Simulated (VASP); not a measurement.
# WS2: single point with LDA

Crystal: WS2.

```
W S
1.0
     3.07000    0.00000    0.00000
    -1.53500    2.65870    0.00000
     0.00000    0.00000   11.93208
W S
2 4
Direct
  0.33333 0.66667 0.25000
  0.66667 0.33333 0.75000
  0.33333 0.66667 0.60771
  0.66667 0.33333 0.10771
  0.33333 0.66667 0.89229
  0.66667 0.33333 0.39229
```

This cell differs from its parent crystal: atoms shifted along a free coordinate.

```yaml
Program: VASP 6.6.1
Task: single point
Functional: LDA
Potentials_or_basis: VASP PAW LDA potentials, release 64 (W_sv, S)
Cutoff: 520 eV
k_mesh: 12 × 12 × 4
Occupations: gaussian, width 0.05 eV
Spin: no spin polarisation
Dipole_correction: no
Further_INCAR_settings: ALGO = Normal; EDIFF = 1e-06; NBANDS = 35
```

| Quantity | Value |
| --- | --- |
| Pressure | -6.9 GPa |
| Largest force | 2.188 eV/Å |
| Band gap on the k mesh | 0.57 eV (least direct gap 1.35 eV) |

Forces on the atoms (eV/Å):
```
W    0.000  0.000  0.000
W    0.000  0.000  0.000
S    0.000  0.000  2.188
S    0.000  0.000  2.188
S    0.000  0.000 -2.188
S    0.000  0.000 -2.188
```

Stress tensor (GPa, compression positive):
```
 -0.69   0.00   0.00
  0.00  -0.69   0.00
  0.00   0.00 -19.28
```

Levels at points of the mesh, in eV from the valence-band top:
| k point | band 22 | band 23 | band 24 | band 25 | band 26 | band 27 | band 28 | band 29 | band 30 | band 31 |
| --- | --- | --- | --- | --- | --- | --- | --- | --- | --- | --- |
| (0.00, 0.00, 0.00) | -1.34 | -1.19 | -1.19 | -0.91 | 0.00 | 2.30 | 2.30 | 2.67 | 2.67 | 2.73 |
| (0.50, 0.00, 0.00) | -2.75 | -1.62 | -1.42 | -1.41 | -0.83 | 2.42 | 2.94 | 3.05 | 3.11 | 3.33 |
| (0.00, 0.00, 0.50) | -1.26 | -1.26 | -1.26 | -0.26 | -0.26 | 2.46 | 2.46 | 2.46 | 2.46 | 2.76 |
| (0.50, 0.00, 0.50) | -3.07 | -1.48 | -1.48 | -1.12 | -1.12 | 2.89 | 2.89 | 3.06 | 3.06 | 3.48 |

It took 3.2 min on 1 thread of Intel(R) Xeon(R) Platinum 8375C CPU @ 2.90GHz (Ice Lake), with other jobs on the host, peak memory 0.28 GiB.

Caveat: the cell differs from its parent crystal (atoms shifted along a free coordinate); the stress differs along the axes, from -19 to -1 GPa; spin-orbit coupling is left out, which moves the levels of the heavy elements; forces of over 1 eV/Å act on the atoms, so gaps and moduli don't describe the material at rest. A k mesh can miss the band edges.
